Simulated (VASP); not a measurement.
# SrSmBr4 (P4/mmm) in VASP: single point with PBE

Aim: the single point of SrSmBr4 with PBE.

All numbers are computed with VASP 6.6.1; they aren't measurements. Logs are shortened: lines on timing, memory, paths and dates and some standing lists are left out, and cuts for length are marked.

**1. The cell of the first run**

Symmetry: P4/mmm, No. 123, tetragonal system. The conventional cell has a = 3.724 Å, b = 3.724 Å, c = 13.916 Å, α = 90.00°, β = 90.00°, γ = 90.00°. Within 4.2 Å of Sr (site symmetry 4/mmm) lie 8 Br at 3.16 Å and 4 Sr at 3.72 Å. Within 4.1 Å of Sm (site symmetry 4/mmm) lie 8 Br at 3.13 Å and 4 Sm at 3.72 Å. Within 4.2 Å of Br (site symmetry 4mm) lie 4 Sr at 3.16 Å and 5 Br at 3.50 to 3.72 Å. Br (site symmetry 4mm) has 4 Sm at 3.13 Å and 5 Br at 3.37 to 3.72 Å within 4.1 Å.

The cell was generated, and may not be a known phase.

**2. Single point, PBE**

Contents of INCAR:

```
  PREC = Accurate
  ENCUT = 690
  EDIFF = 1E-6
  ISMEAR = 0
  SIGMA = 0.1
  LREAL = F
  LASPH = T
  NELM = 300
  ALGO = All
  ISIF = 2
  LWAVE = F
  LCHARG = F
  GGA = PE
  NBANDS = 36
  GGA_COMPAT = F
  LMAXMIX = 6
  ISEARCH = 1
  KPAR = 4
```

Contents of KPOINTS:

```
Automatic mesh
0
Gamma
  6 6 2
```

Contents of POSCAR:

```
SrSmBr4
1.0
    3.7235923737      0.0000000000      0.0000000000
    0.0000000000      3.7235923737      0.0000000000
    0.0000000000      0.0000000000     13.9161336064
Sr Sm Br
1 1 4
Direct
    0.5000000000      0.5000000000      0.5000000000
    0.0000000000      0.0000000000      0.0000000000
    0.0000000000      0.0000000000      0.6259263044
    0.5000000000      0.5000000000      0.1212333927
    0.5000000000      0.5000000000      0.8787666073
    0.0000000000      0.0000000000      0.3740736956
```

Potentials or basis: VASP PAW PBE potentials, release 64 (Sr_sv, Sm, Br).

On the command line:

```sh
cat potpaw_PBE.64/Sr_sv/POTCAR potpaw_PBE.64/Sm/POTCAR potpaw_PBE.64/Br/POTCAR > POTCAR
mpirun -np 4 vasp_std > vasp.out
```

OUTCAR:

```text
PREC = Accurate
   ENCUT = 690
   EDIFF = 1E-6
   ISMEAR = 0
   LREAL = F
   LASPH = T
   NELM = 300
   ISIF = 2
   GGA = PE

 ion  position               nearest neighbor table
   1  0.500  0.500  0.500-   3 3.16   6 3.16   3 3.16   6 3.16   3 3.16   6 3.16   3 3.16   6 3.16

   2  0.000  0.000  0.000-   4 3.13   5 3.13   4 3.13   5 3.13   4 3.13   5 3.13   4 3.13   5 3.13

   3  0.000  0.000  0.626-   1 3.16   1 3.16   1 3.16   1 3.16
   4  0.500  0.500  0.121-   2 3.13   2 3.13   2 3.13   2 3.13
   5  0.500  0.500  0.879-   2 3.13   2 3.13   2 3.13   2 3.13
   6  0.000  0.000  0.374-   1 3.16   1 3.16   1 3.16   1 3.16

  LATTYP: Found a simple tetragonal cell.
 ALAT       =     3.7235923737
 C/A-ratio  =     3.7372870631

  Lattice vectors:

 A1 = (   3.7235923737,   0.0000000000,   0.0000000000)
 A2 = (   0.0000000000,   3.7235923737,   0.0000000000)
 A3 = (   0.0000000000,   0.0000000000,  13.9161336064)

Analysis of symmetry for initial positions (statically):
=====================================================================
 Subroutine PRICEL returns:
 Original cell was already a primitive cell.

 Routine SETGRP: Setting up the symmetry group for a
 simple tetragonal supercell.

 Subroutine GETGRP returns: Found 16 space group operations
 (whereof 16 operations were pure point group operations)
 out of a pool of 16 trial point group operations.

The static configuration has the point symmetry D_4h.

Analysis of symmetry for dynamics (positions and initial velocities):
=====================================================================
 Subroutine PRICEL returns:
 Original cell was already a primitive cell.

 Routine SETGRP: Setting up the symmetry group for a
 simple tetragonal supercell.

 Subroutine GETGRP returns: Found 16 space group operations
 (whereof 16 operations were pure point group operations)
 out of a pool of 16 trial point group operations.

The dynamic configuration has the point symmetry D_4h.

 Subroutine INISYM returns: Found 16 space group operations
 (whereof 16 operations are pure point group operations),
 and found     1 'primitive' translations

----------------------------------------------------------------------------------------

                                     Primitive cell

  volume of cell :     192.9491

  direct lattice vectors                    reciprocal lattice vectors
     3.723592374  0.000000000  0.000000000     0.268557860  0.000000000  0.000000000
     0.000000000  3.723592374  0.000000000     0.000000000  0.268557860  0.000000000
     0.000000000  0.000000000 13.916133606     0.000000000  0.000000000  0.071859040

  length of vectors
     3.723592374  3.723592374 13.916133606     0.268557860  0.268557860  0.071859040

  position of ions in fractional coordinates (direct lattice)
     0.500000000  0.500000000  0.500000000
     0.000000000  0.000000000  0.000000000
     0.000000000  0.000000000  0.625926304
     0.500000000  0.500000000  0.121233393
     0.500000000  0.500000000  0.878766607
     0.000000000  0.000000000  0.374073696

  ion indices of the primitive-cell ions
   primitive index   ion index
                 1           1
                 2           2
                 3           3
                 4           4
                 5           5
                 6           6

----------------------------------------------------------------------------------------

 KPOINTS: Automatic mesh

Automatic generation of k-mesh.
 Grid dimensions read from file:
 generate k-points for:    6    6    2

 Generating k-lattice:

  Cartesian coordinates                     Fractional coordinates (reciprocal lattice)
     0.044759643  0.000000000  0.000000000     0.166666667  0.000000000  0.000000000
     0.000000000  0.044759643  0.000000000     0.000000000  0.166666667  0.000000000
     0.000000000  0.000000000  0.035929520     0.000000000  0.000000000  0.500000000

  Length of vectors
     0.044759643  0.044759643  0.035929520

  Shift w.r.t. Gamma in fractional coordinates (k-lattice)
     0.000000000  0.000000000  0.000000000

 Subroutine IBZKPT returns following result:
 ===========================================

 Found     20 irreducible k-points:

 Following reciprocal coordinates:
            Coordinates               Weight
  0.000000  0.000000  0.000000      1.000000
  0.166667  0.000000  0.000000      4.000000
  0.333333  0.000000  0.000000      4.000000
  0.500000  0.000000  0.000000      2.000000
  0.166667  0.166667  0.000000      4.000000
  0.333333  0.166667  0.000000      8.000000
[... 12 lines left out ...]
  0.500000  0.333333  0.500000      4.000000
  0.500000  0.500000  0.500000      1.000000
   k-points           NKPTS =     20   k-points in BZ     NKDIM =     20   number of bands    NBANDS=     36
   number of dos      NEDOS =    301   number of ions     NIONS =      6
   total plane-waves  NPLWV = 122880
   dimension x,y,z NGX =    32 NGY =   32 NGZ =  120
   dimension x,y,z NGXF=    64 NGYF=   64 NGZF=  240
   ions per type =               1   1   4
   NGX,Y,Z   is equivalent  to a cutoff of  14.29, 14.29, 14.34 a.u.
   NGXF,Y,Z  is equivalent  to a cutoff of  28.57, 28.57, 28.67 a.u.
 SYSTEM =  unknown system
   PREC   = accura    normal or accurate (medium, high low for compatibility)
   ISTART =      0    job   : 0-new  1-cont  2-samecut
   ICHARG =      2    charge: 1-file 2-atom 10-const
   ISPIN  =      1    spin polarized calculation?
   LNONCOLLINEAR =      F non collinear calculations
   LSORBIT =      F    spin-orbit coupling
   LASPH  =      T    aspherical Exc in radial PAW
   ENCUT  =  690.0 eV  50.71 Ry    7.12 a.u.   7.98  7.98 29.81*2*pi/ulx,y,z
   NELM   =    300;   NELMIN=  2; NELMDL= -5     # of ELM steps
   EDIFF  = 0.1E-05   stopping-criterion for ELM
   LREAL  =      F    real-space projection
   EDIFFG = 0.1E-04   stopping-criterion for IOM
   NSW    =      0    number of steps for IOM
   IBRION =     -1    ionic relax: 0-MD 1-quasi-New 2-CG
   NFREE  =      0    steps in history (QN), initial steepest desc. (CG)
   ISIF   =      2    stress and relaxation
   ISYM   =      2    0-nonsym 1-usesym 2-fastsym
   POTIM  = 0.5000    time-step for ionic-motion
   TEBEG  =    0.0;   TEEND  =   0.0 temperature during run
   PSTRESS=    0.0 pullay stress
   NELECT =      54.0000    total number of electrons
   NUPDOWN=      -1.0000    fix difference up-down
   EMIN   =  10.00;   EMAX   =-10.00  energy-range for DOS
   EFERMI =   0.00;   METHOD = LEGACY
   ISMEAR =     0;   SIGMA  =   0.10  broadening in eV -4-tet -1-fermi 0-gaus
   EFERMI_NEDOS =   21; number of points for ismear=-14 and -15
   IALGO  =     58    algorithm
   IMIX   =      4    mixing-type and parameters
     AMIX     =   0.40;   BMIX     =  1.00
     AMIX_MAG =   1.60;   BMIX_MAG =  1.00
  volume/ion in A,a.u.               =      32.16       217.01
  Fermi-wavevector in a.u.,A,eV,Ry     =   1.070841  2.023597 15.601817  1.146701
  Thomas-Fermi vector in A             =   2.206564
   LORBIT       =      0    0 simple, 1 ext, 2 COOP (PROOUT), +10 PAW based schemes
   GGA     = PE    functional components
   LHFCALC =     F    Hartree Fock is set to
   AEXX    =    0.0000 exact exchange contribution
   IVDW    =     0    specifies the selected vdW correction
   LEPSILON=     F    determine dielectric tensor
   LRPA    =     F    only Hartree local field effects (RPA)
 non-spin polarized calculation
 Gauss-broadening in eV      SIGMA  =   0.10
  energy-cutoff  :      690.00
  volume of cell :      192.95
 maximum number of plane-waves:      8016
 NGX is ok and might be reduce to    32

 number of electron      54.0000003 magnetization

 Free energy of the ion-electron system (eV)
  ---------------------------------------------------
  ext. energy  EPLUGINS =         0.00000000
  ---------------------------------------------------
  free energy    TOTEN  =       -23.76414592 eV

  energy without entropy =      -23.58520578  energy(sigma->0) =      -23.67467585

 E-fermi :   3.2510     XC(G=0):  -8.4036

 val. band max:        3.2478795646   @ k =   0.3333   0.3333   0.0000
 cond. band min:       3.2610161549   @ k =   0.5000   0.3333   0.0000
 fundamental gap:      0.0131365903
 Fermi energy:         3.2510002264

 k-point     1 :       0.0000    0.0000    0.0000
  band No.  band energies     occupation
      1     -36.7988      2.00000
      2     -33.6498      2.00000
      3     -16.8230      2.00000
      4     -16.4567      2.00000
      5     -16.4567      2.00000
      6     -15.8148      2.00000
[... 28 lines left out ...]
     35       4.8487      0.00000
     36       5.4057      0.00000

 k-point     2 :       0.1667    0.0000    0.0000
  band No.  band energies     occupation
      1     -36.7918      2.00000
      2     -33.6422      2.00000
      3     -16.7783      2.00000
      4     -16.6331      2.00000
      5     -16.4430      2.00000
      6     -15.7662      2.00000
[... 28 lines left out ...]
     35       5.4766      0.00000
     36       6.0784      0.00000

 k-point     3 :       0.3333    0.0000    0.0000
  band No.  band energies     occupation
      1     -36.7778      2.00000
      2     -33.6271      2.00000
      3     -16.9470      2.00000
      4     -16.6853      2.00000
      5     -16.4155      2.00000
      6     -15.9805      2.00000
[... 28 lines left out ...]
     35       6.1423      0.00000
     36       6.3405      0.00000
[... 586 lines left out ...]
 k-point    19 :       0.5000    0.3333    0.5000
  band No.  band energies     occupation
      1     -36.7510      2.00000
      2     -33.5983      2.00000
      3     -16.9198      2.00000
      4     -16.7494      2.00000
      5     -16.5849      2.00000
      6     -15.9400      2.00000
[... 28 lines left out ...]
     35       8.3221      0.00000
     36       6.6843      0.00000

 k-point    20 :       0.5000    0.5000    0.5000
  band No.  band energies     occupation
      1     -36.7443      2.00000
      2     -33.5912      2.00000
      3     -16.8590      2.00000
      4     -16.8590      2.00000
      5     -16.5674      2.00000
      6     -15.8786      2.00000
[... 28 lines left out ...]
     35       6.8691      0.00000
     36       7.0024      0.00000

------------------------ aborting loop because EDIFF is reached ----------------------------------------

  FORCE on cell =-STRESS in cart. coord.  units (eV):
  Direction    XX          YY          ZZ          XY          YZ          ZX
  --------------------------------------------------------------------------------------
  -------------------------------------------------------------------------------------
  Total        1.6488281      1.6488281      0.1973701      0.0000000      0.0000000     -0.0000000
  in kB       13.6912503     13.6912503      1.6388869      0.0000000      0.0000000     -0.0000000
  external PRESSURE =       9.6737958 kB  Pullay stress =       0.0000000 kB

 VOLUME and BASIS-vectors are now :
 -----------------------------------------------------------------------------
  energy-cutoff  :      690.00
  volume of cell :      192.95
      direct lattice vectors                 reciprocal lattice vectors
     3.723592374  0.000000000  0.000000000     0.268557860  0.000000000  0.000000000
     0.000000000  3.723592374  0.000000000     0.000000000  0.268557860  0.000000000
     0.000000000  0.000000000 13.916133606     0.000000000  0.000000000  0.071859040

 POSITION                                       TOTAL-FORCE (eV/Angst)
 -----------------------------------------------------------------------------------
      1.86180      1.86180      6.95807        -0.000000      0.000000      0.000000
      0.00000      0.00000      0.00000        -0.000000      0.000000      0.000000
      0.00000      0.00000      8.71047        -0.000000      0.000000      0.043833
      1.86180      1.86180      1.68710         0.000000     -0.000000     -0.055887
      1.86180      1.86180     12.22903        -0.000000     -0.000000      0.055887
      0.00000      0.00000      5.20566        -0.000000      0.000000     -0.043833
 -----------------------------------------------------------------------------------
    total drift:                                0.000000      0.000000      0.000000

  FREE ENERGIE OF THE ION-ELECTRON SYSTEM (eV)
  ---------------------------------------------------
  free  energy   TOTEN  =       -23.7641459224 eV

  energy  without entropy=      -23.5852503242  energy(sigma->0) =      -23.67469812
```

Wall time 3.8 min (4 MPI ranks of Intel Xeon Platinum 8259CL at 2.50GHz (Skylake/Cascade Lake), shared host); peak memory 0.68 GiB.

What came out:

```
Free energy            : -23.7641 eV
Pressure               : 1.0 GPa
Largest force          : 0.056 eV/Å
Band gap on the k mesh : zero (bands 27 and 28 overlap by 0.12 eV)
```

Forces on the atoms (eV/Å):
```
Sr   0.000  0.000  0.000
Sm   0.000  0.000  0.000
Br   0.000  0.000  0.044
Br   0.000  0.000 -0.056
Br   0.000  0.000  0.056
Br   0.000  0.000 -0.044
```

Caveat: spin-orbit coupling is left out, which moves the levels of the heavy elements; the run has no spin polarisation; semilocal functionals describe open f shells poorly, which spoils levels, moments and volumes. Spin polarisation is off, so any magnetic state and its effect on volume and gap are missing.
